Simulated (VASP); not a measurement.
Runs of VASP 6.6.1 on Lu. The structure is that of space group Im-3m (No. 229), or close to it. The cells are those of the table. This isn't the form of Lu at room conditions, which is hcp.

```csv
task,level,cell,k mesh,cutoff (eV),smearing,grid for exact exchange (PRECFOCK),share of exact exchange,gap on the mesh (eV),pressure (GPa),relaxed volume (Å³/atom)
relaxation of cell and atoms,r2SCAN+D4,"relaxed from a = 3.385 Å, angles 109.5°, 1 atom",10 × 10 × 10,600,fermi-dirac 0.05 eV,-,-,none,0.0,29.43
single point,PBE+D3(BJ),"a = 3.243 Å, angles 109.5°, 1 atom",10 × 10 × 10,600,gaussian 0.1 eV,-,-,none,4.1,-
relaxation of cell and atoms,r2SCAN+D3(BJ),"relaxed from a = 3.385 Å, angles 109.5°, 1 atom",10 × 10 × 10,600,fermi-dirac 0.05 eV,-,-,none,0.0,29.02
relaxation of cell and atoms,r2SCAN,"relaxed from a = 3.385 Å, angles 109.5°, 1 atom",10 × 10 × 10,600,fermi-dirac 0.05 eV,-,-,none,0.0,(b)
relaxation of cell and atoms,r2SCAN+rVV10,"relaxed from a = 3.385 Å, angles 109.5°, 1 atom",10 × 10 × 10,600,fermi-dirac 0.05 eV,-,-,none,0.0,(a)
single point,r2SCAN0,"a = 3.385 Å, angles 109.5°, 1 atom",7 × 7 × 7,520,fermi-dirac 0.15 eV,Normal,0.25,none,2.8,-
```

Alike in all rows: potentials or basis VASP PAW PBE potentials, release 64 (Lu); no spin polarisation.

Problem. Fill in the values left out.

Solution. (a) 29.10; (b) 29.69.

Caveats: spin-orbit coupling is left out, which moves the levels of the heavy elements; the PAW data sets were made with another functional, which shifts forces and pressure a little (at least some runs); the cell stands under pressure (at least some runs).

A k mesh can miss the band edges, and the runs leave out spin-orbit coupling on Lu.

A gap of «none» marks levels without a gap at the run's occupations.

Run times: 6 timed runs behind this needed 28 s to 95 min of wall time each (median 4.1 min), on 1 to 2 MPI ranks of various Intel Xeon processors. Among them: PBE+D3(BJ) single point, 28 s on one MPI rank; r2SCAN+D4 cell relaxation, 2.7 min on one MPI rank; r2SCAN cell relaxation, 2.9 min on one MPI rank; r2SCAN+D3(BJ) cell relaxation, 5.3 min on one MPI rank; r2SCAN0 single point, 95 min on 2 MPI ranks. Launch command of the longest: `mpirun -np 2 vasp_std > vasp.out`. The times give a sense of scale, and aren't a controlled comparison. The hosts were shared with other jobs.
